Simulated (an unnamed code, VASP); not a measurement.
**Two plane-wave programs on AlP**

```
CELL_PARAMETERS angstrom
0.00000 2.44127 2.44127
2.44127 0.00000 2.44127
2.44127 2.44127 0.00000
ATOMIC_POSITIONS crystal
Al 0.00000 0.00000 0.00000
P 0.25000 0.25000 0.25000
```

Change from the starting cell: species swapped into the MnN type (F-43m, No. 216).

Alike in both runs: task relaxation of cell and atoms; functional PBE; k mesh 7 × 7 × 7; occupations gaussian, width 0.2 eV; no spin polarisation.

|  | VASP | unnamed code |
| --- | --- | --- |
| version | VASP 6.6.1 | unnamed code |
| potentials or method | VASP PAW PBE potentials, release 64 (Al, P), cutoff 500 eV | scalar-relativistic, plane waves, PAW |
| valence electrons in the cell | 8 | 8 |

```tsv
	VASP	unnamed code	unnamed code less VASP
gap on the k mesh at the Fermi level, each at its own relaxed structure (eV)	1.76	1.74	-0.017
relaxed volume (Å³/atom)	20.96	20.72	-0.240
relaxed cell length with the largest relative difference (Å)	3.899	3.884	-0.0149
```

Noted on VASP's run: the volume moved by over 15 %.

Cost of the runs:

|  | VASP | unnamed code |
| --- | --- | --- |
| wall time | not given | 2.9 s |
| run on | 1 core | 1 thread |
| processor | Intel Xeon Platinum 8259CL (Skylake/Cascade Lake) | AMD EPYC 9B14 (Zen 4) |
| launch command | `mpirun -np 1 vasp_std > vasp.out` | `dft run input.yaml --threads 1 --pin off --max-ram 2560MiB --backend cpu --events-out ev --progress --plain --runs-dir out` |

Each time is that of a single run on a host shared with other jobs, which can slow it. The unnamed code's time covers its whole relaxation, of 6 steps. The unnamed code was a development build.
